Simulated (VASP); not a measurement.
# LiF (Fm-3m) in VASP: vibrations by perturbation theory with PBE

Aim: the vibrations by perturbation theory of LiF with PBE.

Program: VASP 6.6.1. These are calculated values, not measurements. Logs are shortened: lines on timing, memory, paths and dates and some standing lists are left out, and cuts for length are marked.

## 1. The cell of the first run

The structure is cubic, space group Fm-3m (No. 225). The conventional cell has a = 4.068 Å, b = 4.068 Å, c = 4.068 Å, α = 90.00°, β = 90.00°, γ = 90.00°. Within 2.7 Å of Li (site symmetry m-3m) lie 6 F at 2.03 Å. Within 2.7 Å of F (site symmetry m-3m) lie 6 Li at 2.03 Å.

## 2. Vibrations by perturbation theory, PBE

INCAR

```
SYSTEM = LiF
  ALGO = Normal
  EDIFF = 1E-8
  ENCUT = 750
  GGA = PE
  GGA_COMPAT = .FALSE.
  IBRION = 8
  ISIF = 2
  ISMEAR = 0
  LASPH = .TRUE.
  LCHARG = .FALSE.
  LEPSILON = .TRUE.
  LREAL = .FALSE.
  LWAVE = .FALSE.
  NELM = 120
  NSW = 1
  PREC = Accurate
  SIGMA = 0.01
```

KPOINTS

```
k-points
0
G
  10 10 10
  0 0 0
```

POSCAR

```
LiF
1.0
    0.0000000000      2.0339655994      2.0339655994
    2.0339655994      0.0000000000      2.0339655994
    2.0339655994      2.0339655994      0.0000000000
Li F
1 1
Direct
    0.0000000000      0.0000000000      0.0000000000
    0.5000000000      0.5000000000      0.5000000000
```

Potentials or basis: VASP PAW PBE potentials, release 64 (Li_sv, F).

Command:

```bash
$ cat potpaw_PBE.64/Li_sv/POTCAR potpaw_PBE.64/F/POTCAR > POTCAR
$ mpirun -np 1 vasp_std > vasp.out
```

OUTCAR:

```text
SYSTEM = LiF
   EDIFF = 1E-8
   ENCUT = 750
   GGA = PE
   IBRION = 8
   ISIF = 2
   ISMEAR = 0
   LASPH = .TRUE.
   LEPSILON = .TRUE.
   LREAL = .FALSE.
   NELM = 120
   NSW = 1
   PREC = Accurate

 ion  position               nearest neighbor table
   1  0.000  0.000  0.000-   2 2.03   2 2.03   2 2.03   2 2.03   2 2.03   2 2.03
   2  0.500  0.500  0.500-   1 2.03   1 2.03   1 2.03   1 2.03   1 2.03   1 2.03

  LATTYP: Found a face centered cubic cell.
 ALAT       =     4.0679311988

  Lattice vectors:

 A1 = (   0.0000000000,   2.0339655994,   2.0339655994)
 A2 = (   2.0339655994,   0.0000000000,   2.0339655994)
 A3 = (   2.0339655994,   2.0339655994,   0.0000000000)

Analysis of symmetry for initial positions (statically):
=====================================================================
 Subroutine PRICEL returns:
 Original cell was already a primitive cell.

 Routine SETGRP: Setting up the symmetry group for a
 face centered cubic supercell.

 Subroutine GETGRP returns: Found 48 space group operations
 (whereof 48 operations were pure point group operations)
 out of a pool of 48 trial point group operations.

The static configuration has the point symmetry O_h .

Analysis of symmetry for dynamics (positions and initial velocities):
=====================================================================
 Subroutine PRICEL returns:
 Original cell was already a primitive cell.

 Routine SETGRP: Setting up the symmetry group for a
 face centered cubic supercell.

 Subroutine GETGRP returns: Found 48 space group operations
 (whereof 48 operations were pure point group operations)
 out of a pool of 48 trial point group operations.

The dynamic configuration has the point symmetry O_h .

 Subroutine INISYM returns: Found 48 space group operations
 (whereof 48 operations are pure point group operations),
 and found     1 'primitive' translations

----------------------------------------------------------------------------------------

                                     Primitive cell

  volume of cell :      16.8291

  direct lattice vectors                    reciprocal lattice vectors
     0.000000000  2.033965599  2.033965599    -0.245825200  0.245825200  0.245825200
     2.033965599  0.000000000  2.033965599     0.245825200 -0.245825200  0.245825200
     2.033965599  2.033965599  0.000000000     0.245825200  0.245825200 -0.245825200

  length of vectors
     2.876461736  2.876461736  2.876461736     0.425781736  0.425781736  0.425781736

  position of ions in fractional coordinates (direct lattice)
     0.000000000  0.000000000  0.000000000
     0.500000000  0.500000000  0.500000000

  ion indices of the primitive-cell ions
   primitive index   ion index
                 1           1
                 2           2

----------------------------------------------------------------------------------------

 KPOINTS: k-points

Automatic generation of k-mesh.
 Grid dimensions read from file:
 generate k-points for:   10   10   10

 Generating k-lattice:

  Cartesian coordinates                     Fractional coordinates (reciprocal lattice)
[... 440 lines left out ...]
  ---------------------------------------------------
  ---------------------------------------------------
  free energy    TOTEN  =        -0.05386435 eV

  energy without entropy =       -0.05386435

------------------------ aborting loop because EDIFF is reached ----------------------------------------

--------------------------------------- Ionic step        2  -------------------------------------------

------------------------ aborting loop because EDIFF is reached ----------------------------------------

--------------------------------------- Ionic step        3  -------------------------------------------

------------------------ aborting loop because EDIFF is reached ----------------------------------------

 PIEZOELECTRIC TENSOR FIELD DIRECTION 3  (e Angst)
 -----------------------------------------------------------------------------
    -0.00018  0.00000 -0.00000           ( -0.00001  0.00000 -0.00000)
     0.00000 -0.00018  0.00000           (  0.00000 -0.00001  0.00000)
    -0.00000 -0.00000 -0.00006           ( -0.00000  0.00000 -0.00001)

 PIEZOELECTRIC TENSOR FIELD DIRECTION 3  (C/m^2)
 -----------------------------------------------------------------------------
    -0.00017  0.00000 -0.00000
     0.00000 -0.00017  0.00000
    -0.00000 -0.00000 -0.00005

--------------------------------------- Ionic step        4  -------------------------------------------

------------------------ aborting loop because EDIFF is reached ----------------------------------------

[... ionic steps 5 to 6 ...]

--------------------------------------- Ionic step        7  -------------------------------------------

 Free energy of the ion-electron system (eV)
  ---------------------------------------------------
  ---------------------------------------------------
  free energy    TOTEN  =        -0.52430660 eV

  energy without entropy =       -0.52430660

------------------------ aborting loop because EDIFF is reached ----------------------------------------

 INTERNAL STRAIN TENSOR  FOR ION    2  DIRECTION 1   (eV/Angst):
 -----------------------------------------------------------------------------
     0.00596  0.00000 -0.00000
     0.00000  0.00484  0.00000
     0.00000  0.00000  0.00484

 MACROSCOPIC STATIC DIELECTRIC TENSOR (including local field effects in DFT)
 ------------------------------------------------------
           2.048677    -0.000000     0.000000
          -0.000000     2.048677    -0.000000
           0.000000    -0.000000     2.048677
 ------------------------------------------------------

 PIEZOELECTRIC TENSOR (including local field effects)  for field in x, y, z        (e  Angst)
          XX          YY          ZZ          XY          YZ          ZX
  --------------------------------------------------------------------------------
  x     0.00000     0.00000     0.00000     0.00000     0.00000     0.00000
  y     0.00000     0.00000     0.00000     0.00000     0.00000     0.00000
  z     0.00000     0.00000     0.00000     0.00000     0.00000     0.00000

 PIEZOELECTRIC TENSOR (including local field effects)  for field in x, y, z        (C/m^2)
          XX          YY          ZZ          XY          YZ          ZX
  --------------------------------------------------------------------------------
  x     0.00000     0.00000     0.00000     0.00000     0.00000     0.00000
  y     0.00000     0.00000     0.00000     0.00000     0.00000     0.00000
  z     0.00000     0.00000     0.00000     0.00000     0.00000     0.00000

 BORN EFFECTIVE CHARGES (including local field effects) (in |e|, cummulative output)
 ---------------------------------------------------------------------------------
 ion    1
    1     1.05370     0.00000     0.00000
    2    -0.00000     1.05370     0.00000
    3     0.00000     0.00000     1.05370
 ion    2
    1    -1.05370    -0.00000    -0.00000
    2     0.00000    -1.05370    -0.00000
    3    -0.00000    -0.00000    -1.05370

 INTERNAL STRAIN TENSOR FOR ION    2 for displacements in x,y,z  (eV/Angst):
          X           Y           Z          XY          YZ          ZX
  --------------------------------------------------------------------------------
  x     0.00000     0.00000     0.00000     0.00000     0.00000     0.00000
  y     0.00000     0.00000     0.00000     0.00000     0.00000     0.00000
  z     0.00000     0.00000     0.00000     0.00000     0.00000     0.00000

 SECOND DERIVATIVES (NOT SYMMETRIZED)
 ------------------------------------
               1X          1Y          1Z          2X          2Y          2Z
  1X    -1.340449    0.000000    0.000000    1.340449    0.000000    0.000000
  1Y     0.000000   -1.340449    0.000000    0.000000    1.340449    0.000000
  1Z     0.000000    0.000000   -1.340449    0.000000    0.000000    1.340449
  2X     1.343761    0.000000    0.000000   -1.343761    0.000000    0.000000
  2Y     0.000000    1.343761    0.000000    0.000000   -1.343761    0.000000
  2Z     0.000000    0.000000    1.343761    0.000000    0.000000   -1.343761

 Eigenvectors and eigenvalues of the dynamical matrix
 ----------------------------------------------------

   1 f  =    8.001309 THz    50.273707 2PiTHz  266.894941 cm-1    33.090740 meV
             X         Y         Z           dx          dy          dz
      0.000000  0.000000  0.000000     0.854389   -0.000000    0.000000
      2.033966  2.033966  2.033966    -0.519633    0.000000    0.000000
[... 21 lines left out ...]
   6 f/i=    0.004383 THz     0.027537 2PiTHz    0.146191 cm-1     0.018125 meV
             X         Y         Z           dx          dy          dz
      0.000000  0.000000  0.000000     0.365281   -0.369537    0.005590
      2.033966  2.033966  2.033966     0.600601   -0.607598    0.009191

--------------------------------------------------------------------------------------------------------

 MACROSCOPIC STATIC DIELECTRIC TENSOR IONIC CONTRIBUTION
 ------------------------------------------------------
           8.895111     0.000000     0.000000
           0.000000     8.895111     0.000000
           0.000000     0.000000     8.895111
 ------------------------------------------------------

 ELASTIC MODULI CONTR FROM IONIC RELAXATION (kBar)
 Direction    XX          YY          ZZ          XY          YZ          ZX
 --------------------------------------------------------------------------------
 XX           0.0000      0.0000      0.0000      0.0000      0.0000      0.0000
 YY           0.0000      0.0000      0.0000      0.0000      0.0000      0.0000
 ZZ           0.0000      0.0000      0.0000      0.0000      0.0000      0.0000
 XY           0.0000      0.0000      0.0000      0.0000      0.0000      0.0000
 YZ           0.0000      0.0000      0.0000      0.0000      0.0000      0.0000
 ZX           0.0000      0.0000      0.0000      0.0000      0.0000      0.0000
 --------------------------------------------------------------------------------

 PIEZOELECTRIC TENSOR IONIC CONTR  for field in x, y, z        (C/m^2)
          XX          YY          ZZ          XY          YZ          ZX
  --------------------------------------------------------------------------------
  x     0.00000     0.00000     0.00000     0.00000     0.00000     0.00000
  y     0.00000     0.00000     0.00000     0.00000     0.00000     0.00000
  z     0.00000     0.00000     0.00000     0.00000     0.00000     0.00000
```

Run time: 4.8 min. Hardware: 1 thread of Intel Xeon (Emerald Rapids), shared host; peak memory 0.22 GiB.

What came out:

- Electronic dielectric tensor (diagonal): 2.05
- Born charges (mean of the diagonal): Li +1.05; F -1.05 e
- Highest phonon frequency at Γ, LO-TO splitting left out: 267 cm⁻¹

Phonon frequencies in cm⁻¹ (negative: imaginary):
| q point | frequencies |
| --- | --- |
| (0.000, 0.000, 0.000) | 0 0 0 267 267 267 |

Electronic dielectric tensor:
```
2.05 0.00 0.00
0.00 2.05 0.00
0.00 0.00 2.05
```

Born effective charge tensors (e):
atom 1, Li
```
1.05 0.00 0.00
0.00 1.05 0.00
0.00 0.00 1.05
```
atom 2, F
```
-1.05  0.00  0.00
 0.00 -1.05  0.00
 0.00  0.00 -1.05
```
